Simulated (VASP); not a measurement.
Wanted: the native input for a VASP 6.6.1 run.

| Quantity | Value |
| --- | --- |
| Task | single point |
| Functional | PBE |
| Potentials or basis | VASP PAW PBE potentials, release 64 (Ba_sv, Ti_sv, O_h) |
| Cutoff | 1340 eV |
| k mesh | 4 × 4 × 4 |
| Occupations | gaussian, width 0.01 eV |
| Spin | no spin polarisation |
| Dipole correction | no |
| Further INCAR settings | ALGO = Normal; EDIFF = 1e-06; NBANDS = 28 |

The structure of BaTiO3 lies in POSCAR:

```
BaTiO3
1.0
    3.9738700000      0.0491400000     -0.0376400000
    0.0491400000      4.2095200000     -0.0094600000
   -0.0378100000     -0.0095100000      3.9934200000
Ba Ti O
1 1 3
Direct
    0.0072414868      0.9970746646      0.0281481726
    0.5262100000      0.5032200000      0.4668900000
    0.4648300000      0.5315200000      0.0142500000
    0.4559600000      0.9838900000      0.4934600000
    0.0050800000      0.4811500000      0.5275000000
```

One way to write it, as run:

INCAR

```
SYSTEM = BaTiO3
ALGO     = Normal         ! electronic algorithm
EDIFF    = 1E-6           ! SCF threshold, eV
ENCUT    = 1340           ! plane-wave cutoff, eV
GGA      = PE             ! functional
GGA_COMPAT= .FALSE.      
ISIF     = 2              ! what is computed and relaxed
ISMEAR   = 0              ! smearing method
LASPH    = .TRUE.         ! aspherical terms in the spheres
LCHARG   = .TRUE.         ! write CHGCAR
LELF     = .TRUE.         ! ELF
LREAL    = .FALSE.        ! projectors in reciprocal space
LVHAR    = .TRUE.       
LWAVE    = .FALSE.        ! write WAVECAR
NBANDS   = 28             ! bands
NELM     = 120            ! most SCF steps
PREC     = Accurate       ! precision mode
SIGMA    = 0.01           ! smearing width, eV
```

KPOINTS

```
k-points
0
G
  4 4 4
  0 0 0
```

Potentials or basis: VASP PAW PBE potentials, release 64 (Ba_sv, Ti_sv, O_h).

The run is started by

```sh
$ cat potpaw_PBE.64/Ba_sv/POTCAR potpaw_PBE.64/Ti_sv/POTCAR potpaw_PBE.64/O_h/POTCAR > POTCAR
$ mpirun -np 1 vasp_std > vasp.out
```

It gave:

```yaml
Pressure: 1.3 GPa
Largest_force: 1.602 eV/Å
Band_gap_on_the_k_mesh: 2.11 eV (least direct gap 2.44 eV)
```

Caveat: the stress differs along the axes, from -4 to 6 GPa; spin-orbit coupling is left out, which moves the levels of the heavy elements; forces of over 1 eV/Å act on the atoms, so gaps and moduli don't describe the material at rest.

It took 5.7 min on 1 thread of AMD EPYC 7R43 64-Core Processor (Zen 3), on a shared host, peak memory 0.47 GiB.
